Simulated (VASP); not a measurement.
# Be6S (Pm-3m) in VASP: a series of runs

Runs on Be6S. Level: PBE. Tasks: single point, relaxation of cell and atoms.

All numbers are computed with VASP 6.6.1; they aren't measurements. Logs are shortened: lines on timing, memory, paths and dates and some standing lists are left out, and cuts for length are marked.

## 1. The cell of the first run

It takes space group Pm-3m (No. 221, cubic). The conventional cell has a = 5.047 Å, b = 5.047 Å, c = 5.047 Å, α = 90.00°, β = 90.00°, γ = 90.00°. Within 2.7 Å of Be (site symmetry 4mm) lie 5 Be at 2.02 to 2.14 Å. Within 5.1 Å of S (site symmetry m-3m) lie 24 Be at 3.71 Å and 6 S at 5.05 Å.

The cell was generated, and may not be a known phase.

## 2. Single point, PBE

INCAR

```
PREC = Accurate
ENCUT = 600
EDIFF = 1E-6
ISMEAR = 0
SIGMA = 0.2
LREAL = F
LASPH = T
NELM = 120
ALGO = Normal
ISIF = 2
LWAVE = F
LCHARG = F
GGA = PE
NBANDS = 18
GGA_COMPAT = F
```

KPOINTS

```
Automatic mesh
0
Gamma
  4 4 4
```

POSCAR

```
Be6S
1.0
    5.0470227562      0.0000000000      0.0000000000
    0.0000000000      5.0470227562      0.0000000000
    0.0000000000      0.0000000000      5.0470227562
Be S
6 1
Direct
    0.1996788092      0.5000000000      0.5000000000
    0.5000000000      0.1996788092      0.5000000000
    0.8003211908      0.5000000000      0.5000000000
    0.5000000000      0.8003211908      0.5000000000
    0.5000000000      0.5000000000      0.1996788092
    0.5000000000      0.5000000000      0.8003211908
    0.0000000000      0.0000000000      0.0000000000
```

Potentials or basis: VASP PAW PBE potentials, release 64 (Be, S).

The run is started by

```sh
cat potpaw_PBE.64/Be/POTCAR potpaw_PBE.64/S/POTCAR > POTCAR
mpirun -np 1 vasp_std > vasp.out
```

OUTCAR:

```text
PREC = Accurate
   ENCUT = 600
   EDIFF = 1E-6
   ISMEAR = 0
   LREAL = F
   LASPH = T
   NELM = 120
   ISIF = 2
   GGA = PE

 ion  position               nearest neighbor table
   1  0.200  0.500  0.500-   3 2.02   2 2.14   4 2.14   5 2.14   6 2.14
   2  0.500  0.200  0.500-   4 2.02   3 2.14   1 2.14   5 2.14   6 2.14
   3  0.800  0.500  0.500-   1 2.02   2 2.14   4 2.14   5 2.14   6 2.14
   4  0.500  0.800  0.500-   2 2.02   1 2.14   3 2.14   5 2.14   6 2.14
   5  0.500  0.500  0.200-   6 2.02   2 2.14   3 2.14   4 2.14   1 2.14
   6  0.500  0.500  0.800-   5 2.02   2 2.14   3 2.14   4 2.14   1 2.14
   7  0.000  0.000  0.000-

  LATTYP: Found a simple cubic cell.
 ALAT       =     5.0470227562

  Lattice vectors:

 A1 = (   5.0470227562,   0.0000000000,   0.0000000000)
 A2 = (   0.0000000000,   5.0470227562,   0.0000000000)
 A3 = (   0.0000000000,   0.0000000000,   5.0470227562)

Analysis of symmetry for initial positions (statically):
=====================================================================
 Subroutine PRICEL returns:
 Original cell was already a primitive cell.

 Routine SETGRP: Setting up the symmetry group for a
 simple cubic supercell.

 Subroutine GETGRP returns: Found 48 space group operations
 (whereof 48 operations were pure point group operations)
 out of a pool of 48 trial point group operations.

The static configuration has the point symmetry O_h .

Analysis of symmetry for dynamics (positions and initial velocities):
=====================================================================
 Subroutine PRICEL returns:
 Original cell was already a primitive cell.

 Routine SETGRP: Setting up the symmetry group for a
 simple cubic supercell.

 Subroutine GETGRP returns: Found 48 space group operations
 (whereof 48 operations were pure point group operations)
 out of a pool of 48 trial point group operations.

The dynamic configuration has the point symmetry O_h .

 Subroutine INISYM returns: Found 48 space group operations
 (whereof 48 operations are pure point group operations),
 and found     1 'primitive' translations

----------------------------------------------------------------------------------------

                                     Primitive cell

  volume of cell :     128.5600

  direct lattice vectors                    reciprocal lattice vectors
     5.047022756  0.000000000  0.000000000     0.198136614  0.000000000  0.000000000
     0.000000000  5.047022756  0.000000000     0.000000000  0.198136614  0.000000000
     0.000000000  0.000000000  5.047022756     0.000000000  0.000000000  0.198136614

  length of vectors
     5.047022756  5.047022756  5.047022756     0.198136614  0.198136614  0.198136614

  position of ions in fractional coordinates (direct lattice)
     0.199678809  0.500000000  0.500000000
     0.500000000  0.199678809  0.500000000
     0.800321191  0.500000000  0.500000000
     0.500000000  0.800321191  0.500000000
     0.500000000  0.500000000  0.199678809
     0.500000000  0.500000000  0.800321191
     0.000000000  0.000000000  0.000000000

  ion indices of the primitive-cell ions
   primitive index   ion index
                 1           1
                 2           2
                 3           3
                 4           4
                 5           5
                 6           6
                 7           7

----------------------------------------------------------------------------------------

 KPOINTS: Automatic mesh

Automatic generation of k-mesh.
 Grid dimensions read from file:
 generate k-points for:    4    4    4

 Generating k-lattice:

  Cartesian coordinates                     Fractional coordinates (reciprocal lattice)
     0.049534154  0.000000000  0.000000000     0.250000000  0.000000000  0.000000000
     0.000000000  0.049534154  0.000000000     0.000000000  0.250000000  0.000000000
     0.000000000  0.000000000  0.049534154     0.000000000  0.000000000  0.250000000

  Length of vectors
     0.049534154  0.049534154  0.049534154

  Shift w.r.t. Gamma in fractional coordinates (k-lattice)
     0.000000000  0.000000000  0.000000000

 Subroutine IBZKPT returns following result:
 ===========================================

 Found     10 irreducible k-points:

 Following reciprocal coordinates:
            Coordinates               Weight
  0.000000  0.000000  0.000000      1.000000
  0.250000  0.000000  0.000000      6.000000
  0.500000  0.000000  0.000000      3.000000
  0.250000  0.250000  0.000000     12.000000
  0.500000  0.250000  0.000000     12.000000
  0.500000  0.500000  0.000000      3.000000
  0.250000  0.250000  0.250000      8.000000
  0.500000  0.250000  0.250000     12.000000
  0.500000  0.500000  0.250000      6.000000
  0.500000  0.500000  0.500000      1.000000
   k-points           NKPTS =     10   k-points in BZ     NKDIM =     10   number of bands    NBANDS=     18
   number of dos      NEDOS =    301   number of ions     NIONS =      7
   total plane-waves  NPLWV =  64000
   dimension x,y,z NGX =    40 NGY =   40 NGZ =   40
   dimension x,y,z NGXF=    80 NGYF=   80 NGZF=   80
   ions per type =               6   1
   NGX,Y,Z   is equivalent  to a cutoff of  13.18, 13.18, 13.18 a.u.
   NGXF,Y,Z  is equivalent  to a cutoff of  26.35, 26.35, 26.35 a.u.
 SYSTEM =  unknown system
   PREC   = accura    normal or accurate (medium, high low for compatibility)
   ISTART =      0    job   : 0-new  1-cont  2-samecut
   ICHARG =      2    charge: 1-file 2-atom 10-const
   ISPIN  =      1    spin polarized calculation?
   LNONCOLLINEAR =      F non collinear calculations
   LSORBIT =      F    spin-orbit coupling
   LASPH  =      T    aspherical Exc in radial PAW
   ENCUT  =  600.0 eV  44.10 Ry    6.64 a.u.  10.08 10.08 10.08*2*pi/ulx,y,z
   NELM   =    120;   NELMIN=  2; NELMDL= -5     # of ELM steps
   EDIFF  = 0.1E-05   stopping-criterion for ELM
   LREAL  =      F    real-space projection
   EDIFFG = 0.1E-04   stopping-criterion for IOM
   NSW    =      0    number of steps for IOM
   IBRION =     -1    ionic relax: 0-MD 1-quasi-New 2-CG
   NFREE  =      0    steps in history (QN), initial steepest desc. (CG)
   ISIF   =      2    stress and relaxation
   ISYM   =      2    0-nonsym 1-usesym 2-fastsym
   POTIM  = 0.5000    time-step for ionic-motion
   TEBEG  =    0.0;   TEEND  =   0.0 temperature during run
   PSTRESS=    0.0 pullay stress
   NELECT =      18.0000    total number of electrons
   NUPDOWN=      -1.0000    fix difference up-down
   EMIN   =  10.00;   EMAX   =-10.00  energy-range for DOS
   EFERMI =   0.00;   METHOD = LEGACY
   ISMEAR =     0;   SIGMA  =   0.20  broadening in eV -4-tet -1-fermi 0-gaus
   EFERMI_NEDOS =   21; number of points for ismear=-14 and -15
   IALGO  =     38    algorithm
   IMIX   =      4    mixing-type and parameters
     AMIX     =   0.40;   BMIX     =  1.00
     AMIX_MAG =   1.60;   BMIX_MAG =  1.00
  volume/ion in A,a.u.               =      18.37       123.94
  Fermi-wavevector in a.u.,A,eV,Ry     =   0.850088  1.606433  9.832238  0.722649
  Thomas-Fermi vector in A             =   1.966010
   LORBIT       =      0    0 simple, 1 ext, 2 COOP (PROOUT), +10 PAW based schemes
   GGA     = PE    functional components
   LHFCALC =     F    Hartree Fock is set to
   AEXX    =    0.0000 exact exchange contribution
   IVDW    =     0    specifies the selected vdW correction
   LEPSILON=     F    determine dielectric tensor
   LRPA    =     F    only Hartree local field effects (RPA)
 non-spin polarized calculation
 Gauss-broadening in eV      SIGMA  =   0.20
  energy-cutoff  :      600.00
  volume of cell :      128.56
 maximum number of plane-waves:      4337
   NGX = 21   NGY = 21   NGZ = 21

 number of electron      18.0000000 magnetization

 Free energy of the ion-electron system (eV)
  ---------------------------------------------------
  ext. energy  EPLUGINS =         0.00000000
  ---------------------------------------------------
  free energy    TOTEN  =       -15.58388249 eV

  energy without entropy =      -15.46458442  energy(sigma->0) =      -15.52423346

 E-fermi :   0.7878     XC(G=0):  -7.9882

 val. band max:        0.7530742923   @ k =   0.5000   0.2500   0.0000
 cond. band min:       0.8181940016   @ k =   0.2500   0.2500   0.2500
 fundamental gap:      0.0651197093
 Fermi energy:         0.7877579511

 k-point     1 :       0.0000    0.0000    0.0000
  band No.  band energies     occupation
      1     -10.1188      2.00000
      2      -6.5190      2.00000
      3      -1.8055      2.00000
      4      -1.8055      2.00000
      5      -1.8055      2.00000
      6      -1.3984      2.00000
[... 10 lines left out ...]
     17       4.9860      0.00000
     18       8.1443      0.00000

 k-point     2 :       0.2500    0.0000    0.0000
  band No.  band energies     occupation
      1     -10.0903      2.00000
      2      -6.5017      2.00000
      3      -2.5713      2.00000
      4      -1.6103      2.00000
      5      -1.5490      2.00000
      6      -1.5490      2.00000
[... 10 lines left out ...]
     17       5.8393      0.00000
     18       7.9541      0.00000

 k-point     3 :       0.5000    0.0000    0.0000
  band No.  band energies     occupation
      1     -10.0610      2.00000
      2      -6.4851      2.00000
      3      -2.9868      2.00000
      4      -1.8331      2.00000
      5      -1.0566      2.00000
      6      -1.0566      2.00000
[... 10 lines left out ...]
     17       6.1460      0.00000
     18       7.5800      0.00000

 k-point     4 :       0.2500    0.2500    0.0000
  band No.  band energies     occupation
      1     -10.0660      2.00000
      2      -6.4456      2.00000
      3      -2.7326      2.00000
      4      -2.4898      2.00000
      5      -1.3023      2.00000
      6      -1.2134      2.00000
[... 10 lines left out ...]
     17       6.9508      0.00000
     18       8.4734      0.00000

 k-point     5 :       0.5000    0.2500    0.0000
  band No.  band energies     occupation
      1     -10.0412      2.00000
      2      -6.3848      2.00000
      3      -3.1022      2.00000
      4      -2.6854      2.00000
      5      -0.9190      2.00000
      6      -0.8483      2.00000
[... 10 lines left out ...]
     17       7.6443      0.00000
     18       8.2496      0.00000

 k-point     6 :       0.5000    0.5000    0.0000
  band No.  band energies     occupation
      1     -10.0210      2.00000
      2      -6.2687      2.00000
      3      -3.2205      2.00000
      4      -3.2205      2.00000
      5      -0.7498      2.00000
      6      -0.5508      2.00000
[... 10 lines left out ...]
     17       7.8196      0.00000
     18       8.2205      0.00000

 k-point     7 :       0.2500    0.2500    0.2500
  band No.  band energies     occupation
      1     -10.0447      2.00000
      2      -6.3741      2.00000
      3      -2.5843      2.00000
      4      -2.4925      2.00000
      5      -2.4925      2.00000
      6      -0.1802      2.00000
[... 10 lines left out ...]
     17       6.3771      0.00000
     18       8.8018      0.00000

 k-point     8 :       0.5000    0.2500    0.2500
  band No.  band energies     occupation
      1     -10.0231      2.00000
      2      -6.2945      2.00000
      3      -3.0316      2.00000
      4      -2.6517      2.00000
      5      -2.0891      2.00000
      6      -0.9434      2.00000
[... 10 lines left out ...]
     17       7.6371      0.00000
     18       8.2415      0.00000

 k-point     9 :       0.5000    0.5000    0.2500
  band No.  band energies     occupation
      1     -10.0047      2.00000
      2      -6.1920      2.00000
      3      -2.9765      2.00000
      4      -2.9765      2.00000
      5      -2.0262      2.00000
      6      -0.9645      2.00000
[... 10 lines left out ...]
     17       7.5502      0.00000
     18       8.3311      0.00000

 k-point    10 :       0.5000    0.5000    0.5000
  band No.  band energies     occupation
      1      -9.9883      2.00000
      2      -6.1066      2.00000
      3      -2.5639      2.00000
      4      -2.5639      2.00000
      5      -2.5639      2.00000
      6      -1.3726      2.00000
[... 10 lines left out ...]
     17       8.4561      0.00000
     18       8.4562      0.00000

------------------------ aborting loop because EDIFF is reached ----------------------------------------

  FORCE on cell =-STRESS in cart. coord.  units (eV):
  Direction    XX          YY          ZZ          XY          YZ          ZX
  --------------------------------------------------------------------------------------
  -------------------------------------------------------------------------------------
  Total        0.0998633      0.0998633      0.0998633     -0.0000000     -0.0000000     -0.0000000
  in kB        1.2445450      1.2445450      1.2445450     -0.0000000     -0.0000000     -0.0000000
  external PRESSURE =       1.2445450 kB  Pullay stress =       0.0000000 kB

 VOLUME and BASIS-vectors are now :
 -----------------------------------------------------------------------------
  energy-cutoff  :      600.00
  volume of cell :      128.56
      direct lattice vectors                 reciprocal lattice vectors
     5.047022756  0.000000000  0.000000000     0.198136614  0.000000000  0.000000000
     0.000000000  5.047022756  0.000000000     0.000000000  0.198136614  0.000000000
     0.000000000  0.000000000  5.047022756     0.000000000  0.000000000  0.198136614

 POSITION                                       TOTAL-FORCE (eV/Angst)
 -----------------------------------------------------------------------------------
      1.00778      2.52351      2.52351        -0.012118     -0.000000      0.000000
      2.52351      1.00778      2.52351        -0.000000     -0.012118      0.000000
      4.03924      2.52351      2.52351         0.012118     -0.000000     -0.000000
      2.52351      4.03924      2.52351         0.000000      0.012118     -0.000000
      2.52351      2.52351      1.00778        -0.000000     -0.000000     -0.012118
      2.52351      2.52351      4.03924         0.000000     -0.000000      0.012118
      0.00000      0.00000      0.00000         0.000000     -0.000000      0.000000
 -----------------------------------------------------------------------------------
    total drift:                               -0.000000     -0.000000     -0.000000

  FREE ENERGIE OF THE ION-ELECTRON SYSTEM (eV)
  ---------------------------------------------------
  free  energy   TOTEN  =       -15.5838824925 eV

  energy  without entropy=      -15.4645844221  energy(sigma->0) =      -15.52423346
```

Run time: 38 s. Hardware: 1 thread of Intel Xeon (Emerald Rapids), shared host; peak memory 0.23 GiB.

What came out:

```
Free energy            : -15.5839 eV
Pressure               : 0.1 GPa
Largest force          : 0.012 eV/Å
Band gap on the k mesh : zero (bands 9 and 10 overlap by 1.49 eV)
```

Forces on the atoms (eV/Å):
```
Be  -0.012  0.000  0.000
Be   0.000 -0.012  0.000
Be   0.012  0.000  0.000
Be   0.000  0.012  0.000
Be   0.000  0.000 -0.012
Be   0.000  0.000  0.012
S    0.000  0.000  0.000
```

## 3. Relaxation of cell and atoms, PBE

This run uses another cell than the first one, of 9.02 Å³/atom.

INCAR

```
ALGO     = Normal         # electronic algorithm
EDIFF    = 1E-7           # SCF threshold, eV
EDIFFG   = -0.08          # ionic threshold
ENCUT    = 600            # plane-wave cutoff, eV
GGA      = PE             # functional
GGA_COMPAT= False        
IBRION   = 2              # ionic algorithm
ISIF     = 3              # what is computed and relaxed
ISMEAR   = 0              # smearing method
LASPH    = True           # aspherical terms in the spheres
LCHARG   = False          # write CHGCAR
LREAL    = False          # projectors in reciprocal space
LWAVE    = False          # write WAVECAR
NELM     = 120            # most SCF steps
NELMIN   = 4            
NSW      = 36             # ionic steps
PREC     = Accurate       # precision mode
SIGMA    = 0.2            # smearing width, eV
```

KPOINTS

```
k-points
0
Gamma
  4 4 4
```

POSCAR

```
Be6S
1.0
    3.9824898800      0.0000000000      0.0000000000
    0.0000000000      3.9824898800      0.0000000000
    0.0000000000      0.0000000000      3.9824898800
Be S
6 1
Direct
    0.2070000000      0.5000000000      0.5000000000
    0.5000000000      0.2070000000      0.5000000000
    0.7930000000      0.5000000000      0.5000000000
    0.5000000000      0.7930000000      0.5000000000
    0.5000000000      0.5000000000      0.2070000000
    0.5000000000      0.5000000000      0.7930000000
    0.0000000000      0.0000000000      0.0000000000
```

Potentials or basis: VASP PAW PBE potentials, release 64 (Be, S).

The run is started by

```sh
cat potpaw_PBE.64/Be/POTCAR potpaw_PBE.64/S/POTCAR > POTCAR
mpirun -np 1 vasp_std > vasp.out
```

Run time: 90 s. Hardware: 1 thread of Intel Xeon Platinum 8375C at 2.90GHz (Ice Lake), shared host; peak memory 0.17 GiB.

The run converged. Its results:

```yaml
Free_energy: -15.5761 eV
Relaxed_volume: 18.45 Å³/atom
Relaxed_cell: a = 5.054 Å, b = 5.054 Å, c = 5.054 Å, α = 90.00°, β = 90.00°, γ = 90.00°
Space_group_after_relaxing_to_0.1_Å: Pm-3m (No. 221)
Pressure_after_relaxing: 0.0 GPa
Largest_force_after_relaxing: 0.007 eV/Å
Band_gap_on_the_k_mesh: zero (bands 9 and 10 overlap by 1.48 eV)
```

Forces on the atoms (eV/Å):
```
Be  -0.007  0.000  0.000
Be   0.000 -0.007  0.000
Be   0.007  0.000  0.000
Be   0.000  0.007  0.000
Be   0.000  0.000 -0.007
Be   0.000  0.000  0.007
S    0.000  0.000  0.000
```

Final structure:
```
Be S
1.0
     5.05438    0.00000    0.00000
     0.00000    5.05438    0.00000
     0.00000    0.00000    5.05438
Be S
6 1
Direct
  0.19967 0.50000 0.50000
  0.50000 0.19967 0.50000
  0.80033 0.50000 0.50000
  0.50000 0.80033 0.50000
  0.50000 0.50000 0.19967
  0.50000 0.50000 0.80033
  0.00000 0.00000 0.00000
```

Levels at points of the mesh, in eV from the Fermi level:
```csv
k point,band 5,band 6,band 7,band 8,band 9,band 10,band 11,band 12,band 13
"(0.00, 0.00, 0.00)",-2.58,-2.18,-1.24,-1.24,-0.13,-0.13,-0.13,2.17,2.17
"(0.50, 0.00, 0.00)",-1.84,-1.84,-1.16,-1.16,-1.07,0.26,0.93,1.38,1.38
"(0.50, 0.50, 0.00)",-1.53,-1.34,-0.73,-0.62,-0.26,-0.26,0.59,0.59,1.11
"(0.50, 0.50, 0.50)",-3.35,-2.15,-2.15,-2.15,1.23,1.23,1.23,1.37,1.37
```

Caveat: the k points lie up to 0.31 Å⁻¹ apart in the final cell, too coarse for converged energies and pressures of a metal; the volume moved by over 15 % at a fixed basis, so the end points are rough.

The gap in the log of VASP goes by the Fermi energy; the results here count the filled bands.